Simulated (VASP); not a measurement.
# EuO: single point with PBE

The system is EuO.

```
Eu O
1.0
     0.00000    2.57000    2.57000
     2.57000    0.00000    2.57000
     2.57000    2.57000    0.00000
Eu O
1 1
Direct
  0.00000 0.00000 0.00000
  0.50000 0.50000 0.50000
```

- Program: VASP 6.6.1
- Task: single point
- Functional: PBE
- Potentials or basis: VASP PAW PBE potentials, release 64 (Eu, O)
- Cutoff: 600 eV
- k mesh: 4 × 4 × 4
- Occupations: fermi-dirac, width 0.05 eV
- Spin: collinear spin, ferromagnetic start
- Starting moments: [7.0, 0.0] μB
- Dipole correction: no
- Further INCAR settings: ALGO = Normal; EDIFF = 1e-06; NBANDS = 22

| Property | Result |
| --- | --- |
| Pressure | -4.4 GPa |
| Net moment | 6.91 μB per cell |
| Site moments | Eu +6.55; O -0.09 μB |
| Valence electrons inside the program's atomic spheres | Eu 14.79; O 4.95 |

Levels at points of the mesh, in eV from the Fermi level:
Spin up:
| k point | band 12 | band 13 | band 14 | band 15 | band 16 | band 17 | band 18 | band 19 |
| --- | --- | --- | --- | --- | --- | --- | --- | --- |
| (0.00, 0.00, 0.00) | -0.28 | -0.28 | 0.04 | 0.04 | 0.04 | 1.66 | 1.66 | 1.66 |
| (0.50, 0.00, 0.00) | -0.30 | -0.30 | -0.29 | -0.27 | 2.27 | 4.38 | 4.38 | 4.78 |
| (0.50, 0.50, 0.00) | -0.39 | -0.39 | -0.31 | -0.07 | -0.07 | 3.43 | 5.74 | 6.60 |
Spin down:
| k point | band 6 | band 7 | band 8 | band 9 | band 10 | band 11 |
| --- | --- | --- | --- | --- | --- | --- |
| (0.00, 0.00, 0.00) | -3.77 | -3.77 | -3.77 | 0.64 | 2.71 | 2.71 |
| (0.50, 0.00, 0.00) | -5.77 | -4.83 | -4.83 | 3.03 | 3.64 | 4.12 |
| (0.50, 0.50, 0.00) | -3.82 | -3.72 | -3.72 | -0.27 | 4.13 | 4.24 |

It took 24 s on 1 thread of AMD EPYC 7R13 Processor (Zen 3), on a shared host, peak memory 0.17 GiB.

Caveat: the k points lie up to 0.53 Å⁻¹ apart; spin-orbit coupling is left out, which moves the levels of the heavy elements; a cell with one magnetic atom can't hold antiferromagnetic order, which such compounds often take; semilocal functionals describe open f shells poorly, which spoils levels, moments and volumes. The state reached can hang on the start; a lower one may exist.
